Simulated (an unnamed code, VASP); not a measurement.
**SiN2 in VASP and in the unnamed code**

```
Si N
1.0
    -2.53645    2.53645    3.75069
     2.53645   -2.53645    3.75069
     2.53645    2.53645   -3.75069
Si N
2 4
Direct
  0.00000 0.00000 0.00000
  0.75000 0.25000 0.50000
  0.37500 0.22246 0.34746
  0.97246 0.62500 0.84746
  0.77754 0.12500 0.15254
  0.87500 0.02754 0.65254
```

Alike in both runs: task single point; functional r2SCAN; k mesh 6 × 6 × 6; occupations gaussian, width 0.1 eV; no spin polarisation.

```csv
,VASP,unnamed code
version,VASP 6.6.1,unnamed code
potentials or method,"VASP PAW PBE potentials, release 64 (Si, N)","scalar-relativistic, plane waves, PAW"
plane-wave cutoff (eV),520,500
valence electrons in the cell,28,28
```

|  | VASP | unnamed code | unnamed code less VASP |
| --- | --- | --- | --- |
| gap on the k mesh at the Fermi level (eV) | none | none | - |
| pressure (GPa) | 8.4 | 8.7 | +0.25 |
| traceless stress, the component that is largest in VASP (GPa) | 2.96 | 2.97 | +0.003 |
| rms of the force components (eV/Å) | 0.014 | 0.020 | +0.0060 |

VASP's potentials were made for PBE, not for r2SCAN. Atom by atom the forces differ by 0.006 eV/Å (rms over components). A gap of «none» marks a metal or a gap that the smearing closes.

Run times:

- unnamed code: 13 s of wall time on 1 thread of a virtual AMD Turin (Zen 5), started by `dft run input.yaml --threads 1 --pin off --max-ram 2560MiB --backend cpu --events-out ev --progress --plain --runs-dir out`.

Each time is that of a single run on a host shared with other jobs, which can slow it. A time includes anything else that the run computed. The unnamed code was a development build.
